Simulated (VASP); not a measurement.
Here is a VASP 6.6.1 calculation.

File POSCAR:

```
LiH
1.0
    2.5016587112      0.0000000000      0.0000000000
    0.0000000000      2.5016587112      0.0000000000
    0.0000000000      0.0000000000      2.5016587112
Li H
1 1
Direct
    0.0000000000      0.0000000000      0.0000000000
    0.5000000000      0.5000000000      0.5000000000
```

Contents of INCAR.step1:

```
SYSTEM = LiH
PREC     = Accurate       ! precision mode
ENCUT    = 830            ! plane-wave cutoff, eV
ISMEAR   = 0              ! smearing method
SIGMA    = 0.01           ! smearing width, eV
LREAL    = .False.        ! projectors in reciprocal space
LASPH    = .True.         ! aspherical terms in the spheres
NELM     = 120            ! most SCF steps
NBANDS   = 9              ! bands
GGA      = PE             ! functional
ALGO     = Normal         ! electronic algorithm
EDIFF    = 1E-5           ! SCF threshold, eV
LWAVE    = .True.         ! write WAVECAR
LCHARG   = .False.        ! write CHGCAR
GGA_COMPAT= .False.
```

File INCAR.step2:

```
SYSTEM = LiH
PREC     = Accurate       ! precision mode
ENCUT    = 830            ! plane-wave cutoff, eV
EDIFF    = 1E-6           ! SCF threshold, eV
ISMEAR   = 0              ! smearing method
SIGMA    = 0.01           ! smearing width, eV
LREAL    = .False.        ! projectors in reciprocal space
LASPH    = .True.         ! aspherical terms in the spheres
NELM     = 120            ! most SCF steps
ALGO     = Normal         ! electronic algorithm
ISIF     = 2              ! what is computed and relaxed
LWAVE    = .False.        ! write WAVECAR
LCHARG   = .False.        ! write CHGCAR
METAGGA  = R2SCAN         ! meta-GGA
LMIXTAU  = .True.       
NBANDS   = 9              ! bands
ISTART   = 1            
GGA_COMPAT= .False.
```

Contents of KPOINTS:

```
Automatic mesh
0
Gamma
  3 3 3
  0 0 0
```

Potentials or basis: VASP PAW PBE potentials, release 64 (Li_sv, H).

The run is started by

```sh
$ cat potpaw_PBE.64/Li_sv/POTCAR potpaw_PBE.64/H/POTCAR > POTCAR
$ cp INCAR.step1 INCAR
$ mpirun -np 1 vasp_std > vasp.out
$ cp INCAR.step2 INCAR
$ mpirun -np 1 vasp_std > vasp.out
```

Question: What does it give for the pressure?

Answer: -2.5 GPa.

Question: Estimate the band gap on the k mesh.

Answer: 6.83 eV (least direct gap 9.10 eV).

Caveat: the k points lie up to 0.84 Å⁻¹ apart; the structure was generated, so it needn't be the stable form of LiH; the PAW data sets were made with another functional, which shifts forces and pressure a little; an odd mesh through Γ misses points on the zone boundary, where band edges can lie.

Run time: the r2SCAN single point behind this (2 atoms in its input) needed 20 s (wall time) on one MPI rank of Intel Xeon 8259CL. The host was shared, so the time is rough.
